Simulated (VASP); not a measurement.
Set up this calculation in VASP 6.6.1, as the native input.

```
Task                   : electric field gradients
Functional             : pbe exchange, lyp correlation
Potentials or basis    : VASP PAW PBE potentials, release 64 (Tl_d)
Cutoff                 : 400 eV
k mesh                 : 10 × 10 × 10
Occupations            : fermi-dirac, width 0.1 eV
Spin                   : no spin polarisation
Dipole correction      : no
Further INCAR settings : ALGO = Normal; EDIFF = 1e-08; NBANDS = 12
```

The structure of Tl lies in POSCAR:

```
Tl
1.0
    3.3878830199      0.0000000000      0.0000000000
   -1.1292943400      3.1941267430      0.0000000000
   -1.1292943400     -1.5970633715      2.7661949023
Tl
1
Direct
    0.0000000000      0.0000000000      0.0000000000
```

This isn't the form of Tl at room conditions, which is hcp.

One way to write it, as run:

INCAR

```
SYSTEM = Tl
PREC = Accurate ; ENCUT = 400
EDIFF = 1E-8 ; ISMEAR = -1
SIGMA = 0.1 ; LREAL = .False.
LASPH = .True. ; NELM = 120
ALGO = Normal ; ISIF = 2
LWAVE = .False. ; LCHARG = .False.
GGA = LIBXC ; LIBXC1 = GGA_X_PBE
LIBXC2 = GGA_C_LYP ; LEFG = .True.
NBANDS = 12 ; GGA_COMPAT = .False.
```

KPOINTS

```
regular mesh
0
Gamma
  10 10 10
  0 0 0
```

Potentials or basis: VASP PAW PBE potentials, release 64 (Tl_d).

Launch:

```bash
$ cat potpaw_PBE.64/Tl_d/POTCAR > POTCAR
$ mpirun -np 1 vasp_std > vasp.out
```

Results of the run:

```
Pressure                                : 4.9 GPa
Band gap on the k mesh                  : zero (an odd number of electrons rules out a gap without spin polarisation)
Largest electric field gradient by atom : under 0.05 V/Å² on every atom
```

Caveat: the cell stands under pressure; the PAW data sets were made with another functional, which shifts forces and pressure a little; spin-orbit coupling is left out, which moves the levels of the heavy elements.

Run time: 9.9 s on 1 thread of AMD EPYC 7R13 Processor (Zen 3) (shared host), peak memory 0.11 GiB.
